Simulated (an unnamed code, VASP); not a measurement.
One calculation of WSeS, two programs

```
S W Se
1.0
     3.11677    0.00000    0.00000
    -1.55838    2.69920    0.00000
     0.00000    0.00000   24.52000
S W Se
1 1 1
Direct
  0.00000 0.00000 0.55353
  0.33333 0.66667 0.61710
  0.00000 0.00000 0.68802
```

Alike in both runs: task single point; functional PBEsol; dispersion D3(BJ); k mesh 12 × 12 × 1; occupations gaussian, width 0.04 eV; no spin polarisation.

|  | VASP | unnamed code |
| --- | --- | --- |
| version | VASP 6.6.1 | unnamed code |
| potentials or method | VASP PAW PBE potentials, release 64 (S, W_sv, Se), cutoff 400 eV | scalar-relativistic, plane waves, PAW |
| valence electrons in the cell | 26 | 36 |

The unnamed code gave:

- gap on the k mesh at the Fermi level (eV): 1.69
- least direct gap on the mesh (eV): 2.26
- rms of the force components (eV/Å): 0.051

**Question.** Which values does VASP return?

**Answer.** gap on the k mesh at the Fermi level (eV): 1.69; least direct gap on the mesh (eV): 2.26; rms of the force components (eV/Å): 0.056.

VASP's potentials were made for PBE, not for PBEsol. Atom by atom the forces differ by 0.029 eV/Å (rms over components). VASP's potentials hold 26 valence electrons a cell and the unnamed code's 36, so a difference there can come from the potentials and not from the codes.

Spin-orbit coupling is off throughout.

Time and hardware:

- unnamed code: 5.7 s of wall time on 2 threads of an AMD EPYC 7R43 (Zen 3), started by `dft run input.yaml --threads 2 --pin off --max-ram 5120MiB --backend cpu --events-out ev --progress --plain --runs-dir out`.

Each run was timed once on a host shared with other jobs, which can slow it. A time includes anything else that the run computed. The unnamed code was a development build. These times show the scale of the cost.
